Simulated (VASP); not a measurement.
# HfH3 (Pmm2) in VASP: notebook

The runs below take HfH3 through single point, with PBEsol.

Program: VASP 6.6.1. These are calculated values, not measurements. Logs are shortened: lines on timing, memory, paths and dates and some standing lists are left out, and cuts for length are marked.

### Step 1. The cell of the first run

It takes space group Pmm2 (No. 25, orthorhombic). The conventional cell has a = 3.085 Å, b = 3.085 Å, c = 3.085 Å, α = 90.00°, β = 90.00°, γ = 90.00°. Hf (site symmetry mm2) has 12 H at 2.15 to 2.22 Å within 2.8 Å. Within 2.8 Å of H (site symmetry mm2) lie 8 H at 2.15 to 2.22 Å and 4 Hf at 2.18 Å. Within 2.9 Å of H (site symmetry mm2) lie 4 Hf at 2.18 Å and 8 H at 2.18 Å. H (site symmetry mm2) has 4 Hf at 2.15 to 2.22 Å and 8 H at 2.15 to 2.22 Å within 2.8 Å.

### Step 2. Single point, PBEsol

Contents of INCAR:

```
SYSTEM = HfH3
  ALGO = Normal
  EDIFF = 1E-6
  ENCUT = 520
  GGA = PS
  ISIF = 2
  ISMEAR = -1
  LASPH = .True.
  LCHARG = .False.
  LREAL = .False.
  LWAVE = .False.
  NBANDS = 14
  NELM = 80
  PREC = Accurate
  SIGMA = 0.1
```

Contents of KPOINTS:

```
k-points
0
Gamma
  8 8 8
  0 0 0
```

Contents of POSCAR:

```
HfH3
1.0
    3.0845540000      0.0000000000      0.0000000000
    0.0000000000      3.0845540000      0.0000000000
    0.0000000000      0.0000000000      3.0845540000
Hf H
1 3
Direct
    0.0000000000      0.0000000000      0.0000000000
    0.0000000000      0.5000000000      0.5000000000
    0.5000000000      0.0000000000      0.5000000000
    0.5162097989      0.5000000000      0.0000000000
```

Potentials or basis: VASP PAW PBE potentials, release 64 (Hf_pv, H).

Launch:

```sh
$ cat potpaw_PBE.64/Hf_pv/POTCAR potpaw_PBE.64/H/POTCAR > POTCAR
$ mpirun -np 1 vasp_std > vasp.out
```

OUTCAR:

```text
SYSTEM = HfH3
   EDIFF = 1E-6
   ENCUT = 520
   GGA = PS
   ISIF = 2
   ISMEAR = -1
   LASPH = .True.
   LREAL = .False.
   NELM = 80
   PREC = Accurate

 ion  position               nearest neighbor table
   1  0.000  0.000  0.000-   4 2.15   4 2.15   2 2.18   2 2.18   3 2.18   2 2.18   3 2.18   2 2.18
                             3 2.18   3 2.18   4 2.22   4 2.22
   2  0.000  0.500  0.500-   1 2.18   1 2.18   1 2.18   1 2.18
   3  0.500  0.000  0.500-   1 2.18   1 2.18   1 2.18   1 2.18
   4  0.516  0.500  0.000-   1 2.15   1 2.15   1 2.22   1 2.22

  LATTYP: Found a simple cubic cell.
 ALAT       =     3.0845540000

  Lattice vectors:

 A1 = (   3.0845540000,   0.0000000000,   0.0000000000)
 A2 = (   0.0000000000,   3.0845540000,   0.0000000000)
 A3 = (   0.0000000000,   0.0000000000,   3.0845540000)

Analysis of symmetry for initial positions (statically):
=====================================================================
 Subroutine PRICEL returns:
 Original cell was already a primitive cell.

 Routine SETGRP: Setting up the symmetry group for a
 simple cubic supercell.

 Subroutine GETGRP returns: Found  4 space group operations
 (whereof  4 operations were pure point group operations)
 out of a pool of 48 trial point group operations.

The static configuration has the point symmetry C_2v.

Analysis of symmetry for dynamics (positions and initial velocities):
=====================================================================
 Subroutine PRICEL returns:
 Original cell was already a primitive cell.

 Routine SETGRP: Setting up the symmetry group for a
 simple cubic supercell.

 Subroutine GETGRP returns: Found  4 space group operations
 (whereof  4 operations were pure point group operations)
 out of a pool of 48 trial point group operations.

The dynamic configuration has the point symmetry C_2v.

 Subroutine INISYM returns: Found  4 space group operations
 (whereof  4 operations are pure point group operations),
 and found     1 'primitive' translations

----------------------------------------------------------------------------------------

                                     Primitive cell

  volume of cell :      29.3479

  direct lattice vectors                    reciprocal lattice vectors
     3.084554000  0.000000000  0.000000000     0.324195978  0.000000000  0.000000000
     0.000000000  3.084554000  0.000000000     0.000000000  0.324195978  0.000000000
     0.000000000  0.000000000  3.084554000     0.000000000  0.000000000  0.324195978

  length of vectors
     3.084554000  3.084554000  3.084554000     0.324195978  0.324195978  0.324195978

  position of ions in fractional coordinates (direct lattice)
     0.000000000  0.000000000  0.000000000
     0.000000000  0.500000000  0.500000000
     0.500000000  0.000000000  0.500000000
     0.516209799  0.500000000  0.000000000

  ion indices of the primitive-cell ions
   primitive index   ion index
                 1           1
                 2           2
                 3           3
                 4           4

----------------------------------------------------------------------------------------

 KPOINTS: k-points

Automatic generation of k-mesh.
 Grid dimensions read from file:
 generate k-points for:    8    8    8

 Generating k-lattice:

  Cartesian coordinates                     Fractional coordinates (reciprocal lattice)
     0.040524497  0.000000000  0.000000000     0.125000000  0.000000000  0.000000000
     0.000000000  0.040524497  0.000000000     0.000000000  0.125000000  0.000000000
     0.000000000  0.000000000  0.040524497     0.000000000  0.000000000  0.125000000

  Length of vectors
     0.040524497  0.040524497  0.040524497

  Shift w.r.t. Gamma in fractional coordinates (k-lattice)
     0.000000000  0.000000000  0.000000000

 Subroutine IBZKPT returns following result:
 ===========================================

 Found    125 irreducible k-points:

 Following reciprocal coordinates:
            Coordinates               Weight
  0.000000  0.000000  0.000000      1.000000
  0.125000  0.000000  0.000000      2.000000
  0.000000  0.125000  0.000000      2.000000
  0.000000  0.000000  0.125000      2.000000
  0.250000  0.000000  0.000000      2.000000
  0.000000  0.250000  0.000000      2.000000
[... 16 lines left out ...]
  0.375000  0.125000  0.000000      4.000000
  0.000000  0.375000  0.125000      4.000000
 [... further k-points ...]
   k-points           NKPTS =    125   k-points in BZ     NKDIM =    125   number of bands    NBANDS=     14
   number of dos      NEDOS =    301   number of ions     NIONS =      4
   total plane-waves  NPLWV =  13824
   dimension x,y,z NGX =    24 NGY =   24 NGZ =   24
   dimension x,y,z NGXF=    48 NGYF=   48 NGZF=   48
   ions per type =               1   3
   NGX,Y,Z   is equivalent  to a cutoff of  12.94, 12.94, 12.94 a.u.
   NGXF,Y,Z  is equivalent  to a cutoff of  25.87, 25.87, 25.87 a.u.
 SYSTEM =  HfH3
   PREC   = accura    normal or accurate (medium, high low for compatibility)
   ISTART =      0    job   : 0-new  1-cont  2-samecut
   ICHARG =      2    charge: 1-file 2-atom 10-const
   ISPIN  =      1    spin polarized calculation?
   LNONCOLLINEAR =      F non collinear calculations
   LSORBIT =      F    spin-orbit coupling
   LASPH  =      T    aspherical Exc in radial PAW
   ENCUT  =  520.0 eV  38.22 Ry    6.18 a.u.   5.74  5.74  5.74*2*pi/ulx,y,z
   NELM   =     80;   NELMIN=  2; NELMDL= -5     # of ELM steps
   EDIFF  = 0.1E-05   stopping-criterion for ELM
   LREAL  =      F    real-space projection
[... 7 lines left out ...]
   TEBEG  =    0.0;   TEEND  =   0.0 temperature during run
   PSTRESS=    0.0 pullay stress
   NELECT =      13.0000    total number of electrons
   NUPDOWN=      -1.0000    fix difference up-down
   EMIN   =  10.00;   EMAX   =-10.00  energy-range for DOS
   EFERMI =   0.00;   METHOD = LEGACY
   ISMEAR =    -1;   SIGMA  =   0.10  broadening in eV -4-tet -1-fermi 0-gaus
   EFERMI_NEDOS =   21; number of points for ismear=-14 and -15
   IALGO  =     38    algorithm
   IMIX   =      4    mixing-type and parameters
     AMIX     =   0.40;   BMIX     =  1.00
     AMIX_MAG =   1.60;   BMIX_MAG =  1.00
  volume/ion in A,a.u.               =       7.34        49.51
  Fermi-wavevector in a.u.,A,eV,Ry     =   1.247949  2.358282 21.189403  1.557377
  Thomas-Fermi vector in A             =   2.382058
   LORBIT       =      0    0 simple, 1 ext, 2 COOP (PROOUT), +10 PAW based schemes
   GGA     = PS    functional components
   LHFCALC =     F    Hartree Fock is set to
   AEXX    =    0.0000 exact exchange contribution
   IVDW    =     0    specifies the selected vdW correction
   LEPSILON=     F    determine dielectric tensor
   LRPA    =     F    only Hartree local field effects (RPA)
 non-spin polarized calculation
  energy-cutoff  :      520.00
  volume of cell :       29.35
 maximum number of plane-waves:       840
   NGX = 11   NGY = 11   NGZ = 11

 number of electron      13.0000005 magnetization

 Free energy of the ion-electron system (eV)
  ---------------------------------------------------
  ext. energy  EPLUGINS =         0.00000000
  ---------------------------------------------------
  free energy    TOTEN  =       -21.62015658 eV

  energy without entropy =      -21.59804508  energy(sigma->0) =      -21.60910083

 E-fermi :   4.8470     XC(G=0): -11.4745

 val. band max:        4.8159454027   @ k =   0.0000   0.5000   0.0000
 cond. band min:       4.8525769037   @ k =   0.0000   0.0000   0.5000
 fundamental gap:      0.0366315010
 Fermi energy:         4.8469962366

 k-point     1 :       0.0000    0.0000    0.0000
  band No.  band energies     occupation
      1     -26.0186      2.00000
      2     -26.0184      2.00000
      3     -26.0180      2.00000
      4      -6.6774      2.00000
      5       0.4077      2.00000
      6       0.4184      2.00000
      7       9.3085      0.00000
      8       9.3105      0.00000
      9       9.3107      0.00000
     10      11.1776      0.00000
     11      11.2007      0.00000
     12      12.8818      0.00000
     13      12.8832      0.00000
     14      12.9066      0.00000

 k-point     2 :       0.1250    0.0000    0.0000
  band No.  band energies     occupation
      1     -26.1149      2.00000
      2     -26.0106      2.00000
      3     -26.0104      2.00000
      4      -6.3528      2.00000
      5       0.4111      2.00000
      6       0.6379      2.00000
      7       8.4629      0.00000
      8       8.4643      0.00000
      9       9.3578      0.00000
     10      10.1966      0.00000
     11      10.3352      0.00000
     12      13.0181      0.00000
     13      13.8568      0.00000
     14      13.8576      0.00000

 k-point     3 :       0.0000    0.1250    0.0000
  band No.  band energies     occupation
      1     -26.1156      2.00000
      2     -26.0104      2.00000
      3     -26.0099      2.00000
      4      -6.3524      2.00000
      5       0.4069      2.00000
      6       0.6423      2.00000
      7       8.4485      0.00000
      8       8.4636      0.00000
      9       9.3581      0.00000
     10      10.2548      0.00000
     11      10.2995      0.00000
     12      13.0087      0.00000
     13      13.8578      0.00000
     14      13.8602      0.00000

 k-point     4 :       0.0000    0.0000    0.1250
  band No.  band energies     occupation
      1     -26.1153      2.00000
      2     -26.0106      2.00000
      3     -26.0100      2.00000
      4      -6.3526      2.00000
      5       0.4115      2.00000
      6       0.6376      2.00000
      7       8.4634      0.00000
      8       8.4638      0.00000
      9       9.3558      0.00000
     10      10.2458      0.00000
     11      10.2879      0.00000
     12      12.9731      0.00000
     13      13.8593      0.00000
     14      13.9062      0.00000

 k-point     5 :       0.2500    0.0000    0.0000
  band No.  band energies     occupation
      1     -26.3420      2.00000
      2     -25.9912      2.00000
      3     -25.9910      2.00000
      4      -5.4540      2.00000
      5       0.0783      2.00000
      6       1.3022      2.00000
      7       7.1727      0.00000
      8       7.1734      0.00000
      9       8.2461      0.00000
     10       9.4748      0.00000
     11       9.6446      0.00000
[... 276 lines left out ...]
 k-point    22 :       0.0000    0.1250    0.2500
  band No.  band energies     occupation
      1     -26.3314      2.00000
      2     -26.0841      2.00000
      3     -25.9828      2.00000
      4      -5.1609      2.00000
      5       0.2527      2.00000
      6       1.2511      2.00000
      7       5.9128      0.00005
      8       7.2356      0.00000
      9       8.7924      0.00000
     10       9.0574      0.00000
     11      10.2466      0.00000
     12      12.1634      0.00000
     13      16.3475      0.00000
     14      16.7128      0.00000

 k-point    23 :       0.3750    0.1250    0.0000
  band No.  band energies     occupation
      1     -26.5465      2.00000
      2     -26.0623      2.00000
      3     -25.9639      2.00000
      4      -3.8933      2.00000
      5      -0.8540      2.00000
      6       2.2006      2.00000
      7       4.7467      1.46326
      8       6.3569      0.00000
      9       8.1918      0.00000
     10       8.9502      0.00000
     11      10.6411      0.00000
     12      12.4550      0.00000
     13      17.2916      0.00000
     14      18.0184      0.00000

 k-point    24 :       0.0000    0.3750    0.1250
  band No.  band energies     occupation
      1     -26.5476      2.00000
      2     -26.0620      2.00000
      3     -25.9633      2.00000
      4      -3.8905      2.00000
      5      -0.8574      2.00000
      6       2.2047      2.00000
      7       4.7383      1.49549
      8       6.3554      0.00000
      9       8.2033      0.00000
     10       8.9510      0.00000
     11      10.6401      0.00000
     12      12.4549      0.00000
     13      17.2916      0.00000
     14      18.0186      0.00000

 [... further k-points ...]

------------------------ aborting loop because EDIFF is reached ----------------------------------------

  FORCE on cell =-STRESS in cart. coord.  units (eV):
  Direction    XX          YY          ZZ          XY          YZ          ZX
  --------------------------------------------------------------------------------------
  -------------------------------------------------------------------------------------
  Total       -0.8472534     -0.8549460     -0.8739999      0.0000000      0.0000000      0.0000000
  in kB      -46.2537336    -46.6736911    -47.7138882      0.0000000      0.0000000      0.0000000
  external PRESSURE =     -46.8804377 kB  Pullay stress =       0.0000000 kB

 VOLUME and BASIS-vectors are now :
 -----------------------------------------------------------------------------
  energy-cutoff  :      520.00
  volume of cell :       29.35
      direct lattice vectors                 reciprocal lattice vectors
     3.084554000  0.000000000  0.000000000     0.324195978  0.000000000  0.000000000
     0.000000000  3.084554000  0.000000000     0.000000000  0.324195978  0.000000000
     0.000000000  0.000000000  3.084554000     0.000000000  0.000000000  0.324195978

 POSITION                                       TOTAL-FORCE (eV/Angst)
 -----------------------------------------------------------------------------------
      0.00000      0.00000      0.00000         0.094635      0.000000      0.000000
      0.00000      1.54228      1.54228         0.039267      0.000000      0.000000
      1.54228      0.00000      1.54228         0.009653      0.000000      0.000000
      1.59228      1.54228      0.00000        -0.143555      0.000000      0.000000
 -----------------------------------------------------------------------------------
    total drift:                                0.000023      0.000000     -0.000000

  FREE ENERGIE OF THE ION-ELECTRON SYSTEM (eV)
  ---------------------------------------------------
  free  energy   TOTEN  =       -21.6201565824 eV

  energy  without entropy=      -21.5980450777  energy(sigma->0) =      -21.60910083
```

It took 46 s on 1 thread of Intel Xeon 8259CL, shared host; peak memory 0.18 GiB.

Results:

- Free energy: -21.6202 eV
- Pressure: -4.7 GPa
- Largest force: 0.144 eV/Å
- Band gap on the k mesh: zero (an odd number of electrons rules out a gap without spin polarisation)

Forces in eV/Å, atoms in the order of the input:
```
Hf   0.095  0.000  0.000
H    0.039  0.000  0.000
H    0.010  0.000  0.000
H   -0.144  0.000  0.000
```

Levels at points of the mesh, in eV from the Fermi level:
| k point | band 4 | band 5 | band 6 | band 7 | band 8 | band 9 | band 10 | band 11 |
| --- | --- | --- | --- | --- | --- | --- | --- | --- |
| (0.00, 0.00, 0.00) | -11.52 | -4.44 | -4.43 | 4.46 | 4.46 | 4.46 | 6.33 | 6.35 |
| (0.50, 0.00, 0.00) | -7.77 | -7.04 | -1.55 | 0.03 | 1.10 | 1.10 | 4.80 | 6.61 |
| (0.00, 0.50, 0.00) | -7.76 | -7.05 | -1.53 | -0.03 | 1.10 | 1.14 | 4.80 | 6.61 |
| (0.00, 0.00, 0.50) | -7.76 | -7.05 | -1.54 | 0.01 | 1.10 | 1.10 | 4.80 | 6.61 |
| (0.50, 0.50, 0.00) | -7.31 | -3.97 | -3.97 | -2.33 | 1.85 | 1.85 | 6.42 | 8.55 |
| (0.00, 0.50, 0.50) | -7.31 | -3.97 | -3.97 | -2.33 | 1.85 | 1.85 | 6.42 | 8.55 |
| (0.50, 0.00, 0.50) | -7.31 | -3.99 | -3.97 | -2.30 | 1.85 | 1.85 | 6.42 | 8.55 |
| (0.50, 0.50, 0.50) | -6.25 | -6.25 | -6.25 | 3.32 | 5.48 | 5.50 | 5.50 | 6.70 |

Caveat: the cell stands under tension; the PAW data sets were made with another functional, which shifts forces and pressure a little; spin-orbit coupling is left out, which moves the levels of the heavy elements.

[end of part 1 of 2]
